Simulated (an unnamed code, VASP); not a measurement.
# Two plane-wave programs on HPt6

```
Pt H
1.0
     5.61433    0.00000    0.00000
    -2.80716    4.86215    0.00000
     0.00000    0.00000   22.61927
Pt H
12 2
Direct
  0.33333 0.16667 0.17684
  0.33333 0.66667 0.17684
  0.83333 0.16667 0.17684
  0.83333 0.66667 0.17684
  0.16667 0.33333 0.27895
  0.16667 0.83333 0.27895
  0.66667 0.33333 0.27895
  0.66667 0.83333 0.27895
  0.00000 0.00000 0.38106
  0.00000 0.50000 0.38106
  0.50000 0.00000 0.38106
  0.50000 0.50000 0.38106
  0.21658 0.43316 0.47169
  0.28342 0.56684 0.47169
```

Alike in both runs: task single point; functional PBE; k mesh 6 × 6 × 1; occupations gaussian, width 0.1 eV; no spin polarisation.

|  | VASP | unnamed code |
| --- | --- | --- |
| version | VASP 6.6.1 | unnamed code |
| potentials or method | VASP PAW PBE potentials, release 64 (Pt, H) | scalar-relativistic, plane waves, PAW |
| plane-wave cutoff (eV) | 520 | 420 |
| valence electrons in the cell | 122 | 218 |

VASP gave:

| Property | Result |
| --- | --- |
| gap on the k mesh at the Fermi level (eV) | none |
| rms of the force components (eV/Å) | 1.191 |

Which values does the unnamed code return?

gap on the k mesh at the Fermi level (eV): none; rms of the force components (eV/Å): 1.183.

Atom by atom the forces differ by 0.011 eV/Å (rms over components). A gap of «none» marks a metal or a gap that the smearing closes. VASP's potentials hold 122 valence electrons a cell and the unnamed code's 218, so a difference there can come from the potentials and not from the codes.

Neither program's run includes spin-orbit coupling.

Cost of the runs:

|  | VASP | unnamed code |
| --- | --- | --- |
| wall time | not given | 60 s |
| run on | 1 core | 4 threads |
| processor | Intel Xeon 8259CL | Arm Neoverse N1 |
| launch command | `mpirun -np 1 vasp_std > vasp.out` | `dft run input.yaml --threads 4 --pin off --max-ram 12288MiB --backend cpu --events-out ev --progress --plain --runs-dir out` |

Each run was timed once on a host shared with other jobs, which can slow it. A time includes anything else that the run computed. The unnamed code was a development build. These times show the scale of the cost.
